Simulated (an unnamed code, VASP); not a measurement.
## AlZnC2N2 in VASP and in the unnamed code

```
CELL_PARAMETERS angstrom
3.10416 0.00000 0.00000
-1.55208 2.68828 0.00000
0.00000 0.00000 9.85713
ATOMIC_POSITIONS crystal
Al 0.00000 0.00000 0.50000
Zn 0.00000 0.00000 0.00000
C 0.00000 0.00000 0.81162
C 0.00000 0.00000 0.18838
N 0.00000 0.00000 0.69254
N 0.00000 0.00000 0.30746
```

Alike in both runs: functional PBE; k mesh 6 × 6 × 2; occupations gaussian, width 0.1 eV; no spin polarisation.

The unnamed code relaxed the structure, and its values are those at the end. VASP's run is a single point on that final structure, the one shown.

|  | VASP | unnamed code |
| --- | --- | --- |
| version | VASP 6.6.1 | unnamed code |
| potentials or method | VASP PAW PBE potentials, release 64 (Al, Zn, C, N) | scalar-relativistic, plane waves, PAW |
| plane-wave cutoff (eV) | 520 | 420 |
| valence electrons in the cell | 33 | 33 |

The unnamed code gave:

* gap on the k mesh at the Fermi level (eV): none
* pressure (GPa): 0.0
* rms of the force components (eV/Å): 0.002

**Question.** Which values does VASP return?

**Answer.** gap on the k mesh at the Fermi level (eV): none; pressure (GPa): 0.5; rms of the force components (eV/Å): 0.154.

A gap of «none» marks a metal or a gap that the smearing closes.

The k mesh is coarse, so the values compare programs but aren't converged. Noted on VASP's run: the standard files for N, O and F lose accuracy on very short bonds.

Time and hardware:

- unnamed code: 9.1 s of wall time on 1 thread of an AMD EPYC 7B13 (Zen 3), started by `dft run input.yaml --threads 1 --pin off --max-ram 2560MiB --backend cpu --events-out ev --progress --plain --runs-dir out`.

Each run was timed once on a host shared with other jobs, which can slow it. The unnamed code's time covers its whole relaxation, of 6 steps. The unnamed code was a development build.
